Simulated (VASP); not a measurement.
# BP2 (P4/mmm) in VASP: relaxation of cell and atoms with PBE

Aim: the relaxation of cell and atoms of BP2 with PBE.

Everything below comes from runs of VASP 6.6.1. Logs are shortened: lines on timing, memory, paths and dates and some standing lists are left out, and cuts for length are marked.

## 1. The cell of the first run

It takes space group P4/mmm (No. 123, tetragonal). The conventional cell has a = 3.724 Å, b = 3.724 Å, c = 4.149 Å, α = 90.00°, β = 90.00°, γ = 90.00°. Within 3.8 Å of B (site symmetry 4/mmm) lie 8 P at 2.79 Å and 4 B at 3.72 Å. P (site symmetry mmm) has 4 P at 2.63 Å and 4 B at 2.79 Å within 3.5 Å.

The cell was generated, and may not be a known phase.

## 2. Relaxation of cell and atoms, PBE

INCAR

```
SYSTEM = BP2
PREC = Accurate
ENCUT = 500
EDIFF = 1E-7
ISMEAR = 0
SIGMA = 0.2
LREAL = .FALSE.
LASPH = .TRUE.
NELM = 120
ALGO = Normal
ISIF = 3
LWAVE = .FALSE.
LCHARG = .FALSE.
GGA = PE
IBRION = 2
NSW = 36
EDIFFG = -0.08
GGA_COMPAT = .FALSE.
NELMIN = 4
```

KPOINTS

```
Automatic mesh
0
G
  5 5 5
  0 0 0
```

POSCAR

```
BP2
1.0
    3.7240967900      0.0000000000      0.0000000000
    0.0000000000      3.7240967900      0.0000000000
    0.0000000000      0.0000000000      4.1492617800
B P
1 2
Direct
    0.0000000000      0.0000000000      0.0000000000
    0.5000000000      0.0000000000      0.5000000000
    0.0000000000      0.5000000000      0.5000000000
```

Potentials or basis: VASP PAW PBE potentials, release 64 (B, P).

On the command line:

```bash
cat potpaw_PBE.64/B/POTCAR potpaw_PBE.64/P/POTCAR > POTCAR
mpirun -np 1 vasp_std > vasp.out
```

OUTCAR:

```text
SYSTEM = BP2
   PREC = Accurate
   ENCUT = 500
   EDIFF = 1E-7
   ISMEAR = 0
   LREAL = .FALSE.
   LASPH = .TRUE.
   NELM = 120
   ISIF = 3
   GGA = PE
   IBRION = 2
   NSW = 36
   EDIFFG = -0.08
   NELMIN = 4

 ion  position               nearest neighbor table
   1  0.000  0.000  0.000-
   2  0.500  0.000  0.500-   3 2.63   3 2.63   3 2.63   3 2.63
   3  0.000  0.500  0.500-   2 2.63   2 2.63   2 2.63   2 2.63

  LATTYP: Found a simple tetragonal cell.
 ALAT       =     3.7240967900
 C/A-ratio  =     1.1141659344

  Lattice vectors:

 A1 = (   3.7240967900,   0.0000000000,   0.0000000000)
 A2 = (   0.0000000000,   3.7240967900,   0.0000000000)
 A3 = (   0.0000000000,   0.0000000000,   4.1492617800)

Analysis of symmetry for initial positions (statically):
=====================================================================
 Subroutine PRICEL returns:
 Original cell was already a primitive cell.

 Routine SETGRP: Setting up the symmetry group for a
 simple tetragonal supercell.

 Subroutine GETGRP returns: Found 16 space group operations
 (whereof 16 operations were pure point group operations)
 out of a pool of 16 trial point group operations.

The static configuration has the point symmetry D_4h.

Analysis of symmetry for dynamics (positions and initial velocities):
=====================================================================
 Subroutine PRICEL returns:
 Original cell was already a primitive cell.

 Routine SETGRP: Setting up the symmetry group for a
 simple tetragonal supercell.

 Subroutine GETGRP returns: Found 16 space group operations
 (whereof 16 operations were pure point group operations)
 out of a pool of 16 trial point group operations.

The dynamic configuration has the point symmetry D_4h.

 Subroutine INISYM returns: Found 16 space group operations
 (whereof 16 operations are pure point group operations),
 and found     1 'primitive' translations

----------------------------------------------------------------------------------------

                                     Primitive cell

  volume of cell :      57.5457

  direct lattice vectors                    reciprocal lattice vectors
     3.724096790  0.000000000  0.000000000     0.268521485  0.000000000  0.000000000
     0.000000000  3.724096790  0.000000000     0.000000000  0.268521485  0.000000000
     0.000000000  0.000000000  4.149261780     0.000000000  0.000000000  0.241006727

  length of vectors
     3.724096790  3.724096790  4.149261780     0.268521485  0.268521485  0.241006727

  position of ions in fractional coordinates (direct lattice)
     0.000000000  0.000000000  0.000000000
     0.500000000  0.000000000  0.500000000
[... 62 lines left out ...]
 SYSTEM =  BP2
   PREC   = accura    normal or accurate (medium, high low for compatibility)
   ISTART =      0    job   : 0-new  1-cont  2-samecut
   ICHARG =      2    charge: 1-file 2-atom 10-const
   ISPIN  =      1    spin polarized calculation?
   LNONCOLLINEAR =      F non collinear calculations
   LSORBIT =      F    spin-orbit coupling
   LASPH  =      T    aspherical Exc in radial PAW
   ENCUT  =  500.0 eV  36.75 Ry    6.06 a.u.   6.79  6.79  7.57*2*pi/ulx,y,z
   NELM   =    120;   NELMIN=  4; NELMDL= -5     # of ELM steps
   EDIFF  = 0.1E-06   stopping-criterion for ELM
   LREAL  =      F    real-space projection
   EDIFFG = -.8E-01   stopping-criterion for IOM
   NSW    =     36    number of steps for IOM
   IBRION =      2    ionic relax: 0-MD 1-quasi-New 2-CG
   NFREE  =      1    steps in history (QN), initial steepest desc. (CG)
   ISIF   =      3    stress and relaxation
   ISYM   =      2    0-nonsym 1-usesym 2-fastsym
   POTIM  = 0.5000    time-step for ionic-motion
   TEBEG  =    0.0;   TEEND  =   0.0 temperature during run
   PSTRESS=    0.0 pullay stress
   NELECT =      13.0000    total number of electrons
   NUPDOWN=      -1.0000    fix difference up-down
   EMIN   =  10.00;   EMAX   =-10.00  energy-range for DOS
   EFERMI =   0.00;   METHOD = LEGACY
   ISMEAR =     0;   SIGMA  =   0.20  broadening in eV -4-tet -1-fermi 0-gaus
   EFERMI_NEDOS =   21; number of points for ismear=-14 and -15
   IALGO  =     38    algorithm
   IMIX   =      4    mixing-type and parameters
     AMIX     =   0.40;   BMIX     =  1.00
     AMIX_MAG =   1.60;   BMIX_MAG =  1.00
  volume/ion in A,a.u.               =      19.18       129.45
  Fermi-wavevector in a.u.,A,eV,Ry     =   0.997053  1.884157 13.525759  0.994115
  Thomas-Fermi vector in A             =   2.129183
   LORBIT       =      0    0 simple, 1 ext, 2 COOP (PROOUT), +10 PAW based schemes
   GGA     = PE    functional components
   LHFCALC =     F    Hartree Fock is set to
   AEXX    =    0.0000 exact exchange contribution
   IVDW    =     0    specifies the selected vdW correction
   LEPSILON=     F    determine dielectric tensor
   LRPA    =     F    only Hartree local field effects (RPA)
 conjugate gradient relaxation of ions
 non-spin polarized calculation
 Gauss-broadening in eV      SIGMA  =   0.20
  energy-cutoff  :      500.00
  volume of cell :       57.55
 maximum number of plane-waves:      1484
 NGX is ok and might be reduce to    28

--------------------------------------- Ionic step        1  -------------------------------------------

 number of electron      13.0000000 magnetization

 Free energy of the ion-electron system (eV)
  ---------------------------------------------------
  ext. energy  EPLUGINS =         0.00000000
  ---------------------------------------------------
  free energy    TOTEN  =       -12.72347280 eV

  energy without entropy =      -12.67630902  energy(sigma->0) =      -12.69989091

 E-fermi :   4.0212     XC(G=0):  -9.4373

 val. band max:        3.9803865964   @ k =   0.4000   0.4000   0.0000
 cond. band min:       4.1073271299   @ k =   0.2000   0.2000   0.4000
 fundamental gap:      0.1269405335
 Fermi energy:         4.0211551809
[... 570 lines left out ...]
 k-point    18 :       0.4000    0.4000    0.4000
  band No.  band energies     occupation
      1      -1.7958      2.00000
      2       0.3824      2.00000
      3       1.2961      2.00000
      4       2.9365      2.00000
      5       4.1864      2.00000
      6       4.7492      2.00000
      7       6.0062      2.00000
      8      12.2780      0.00000
      9      18.2551      0.00000
     10      19.4437      0.00000

[... ionic steps 4 to 7 ...]

--------------------------------------- Ionic step        8  -------------------------------------------

 number of electron      13.0000001 magnetization

------------------------ aborting loop because EDIFF is reached ----------------------------------------
[... 69 lines left out ...]
--------------------------------------- Ionic step       10  -------------------------------------------

 number of electron      13.0000001 magnetization

 Free energy of the ion-electron system (eV)
  ---------------------------------------------------
  ext. energy  EPLUGINS =         0.00000000
  ---------------------------------------------------
  free energy    TOTEN  =       -14.86321872 eV

  energy without entropy =      -14.83997910  energy(sigma->0) =      -14.85159891

 E-fermi :   9.3907     XC(G=0): -11.4506

 val. band max:        9.2672773187   @ k =   0.0000   0.0000   0.4000
 cond. band min:       9.4348397710   @ k =   0.2000   0.2000   0.0000
 fundamental gap:      0.1675624523
 Fermi energy:         9.3906831793
[... 262 lines left out ...]
  FREE ENERGIE OF THE ION-ELECTRON SYSTEM (eV)
  ---------------------------------------------------
  free  energy   TOTEN  =       -14.8632187198 eV

  energy  without entropy=      -14.8399790967  energy(sigma->0) =      -14.85159891

 reached required accuracy - stopping structural energy minimisation
```

CONTCAR:

```text
BP2
   1.00000000000000
     3.4411329833089801    0.0000000000000000   -0.0000000000000000
     0.0000000000000000    3.4411329833089801    0.0000000000000000
     0.0000000000000000    0.0000000000000000    3.0353115499587040
  B               P
     1     2
Direct
     1.0000000000000000    0.0000000000000000    1.0000000000000000
     0.5000000000000000    0.0000000000000000    0.5000000000000000
     0.0000000000000000    0.5000000000000000    0.5000000000000000

  0.00000000E+00  0.00000000E+00  0.00000000E+00
  0.00000000E+00  0.00000000E+00  0.00000000E+00
  0.00000000E+00  0.00000000E+00  0.00000000E+00
```

Wall time 98 s (1 thread of Intel Xeon 8481C, shared host); peak memory 0.16 GiB.

Results:

| Item | Value |
| --- | --- |
| Free energy | -14.8632 eV |
| Relaxed volume | 11.98 Å³/atom |
| Relaxed cell | a = 3.441 Å, b = 3.441 Å, c = 3.035 Å, α = 90.00°, β = 90.00°, γ = 90.00° |
| Space group after relaxing (to 0.1 Å) | P4/mmm (No. 123) |
| Energy gained by relaxing | 713.2 meV/atom |
| Ionic steps | 10 |
| Pressure after relaxing | 0.0 GPa |
| Band gap on the k mesh | zero (an odd number of electrons rules out a gap without spin polarisation) |

Step by step:
| step | energy change (eV) | largest force (eV/Å) | pressure (GPa) | volume (Å³) |
| --- | --- | --- | --- | --- |
| 1 | 0.0000 | 0.0000 | -16.03 | 57.55 |
| 2 | -1.3544 | 0.0000 | -9.04 | 42.97 |
| 3 | -1.5947 | 0.0000 | 0.39 | 37.83 |
| 4 | -1.6031 | 0.0000 | 3.81 | 36.70 |
| 5 | -2.0385 | 0.0000 | 11.16 | 33.04 |
| 6 | -2.0391 | 0.0000 | 10.83 | 33.13 |
| 7 | -2.0939 | 0.0000 | -4.47 | 37.10 |
| 8 | -2.1354 | 0.0000 | 0.83 | 35.50 |
| 9 | -2.1354 | 0.0000 | 1.01 | 35.45 |
| 10 | -2.1397 | 0.0000 | 0.00 | 35.94 |

Final structure:
```cif
data_structure
_symmetry_space_group_name_H-M 'P 1'
_symmetry_Int_Tables_number 1
_cell_length_a 3.4411
_cell_length_b 3.4411
_cell_length_c 3.0353
_cell_angle_alpha 90.000
_cell_angle_beta 90.000
_cell_angle_gamma 90.000
_cell_volume 35.94
loop_
_atom_site_label
_atom_site_type_symbol
_atom_site_fract_x
_atom_site_fract_y
_atom_site_fract_z
_atom_site_occupancy
B1 B 0.00000 0.00000 0.00000 1
P1 P 0.50000 0.00000 0.50000 1
P2 P 0.00000 0.50000 0.50000 1
```

Caveat: the volume moved by over 15 % at a fixed basis, so the end points are rough; an odd number of electrons without spin polarisation forces a metal; a magnetic or distorted state may lie lower.

The gap in the log of VASP goes by the Fermi energy; the results here count the filled bands.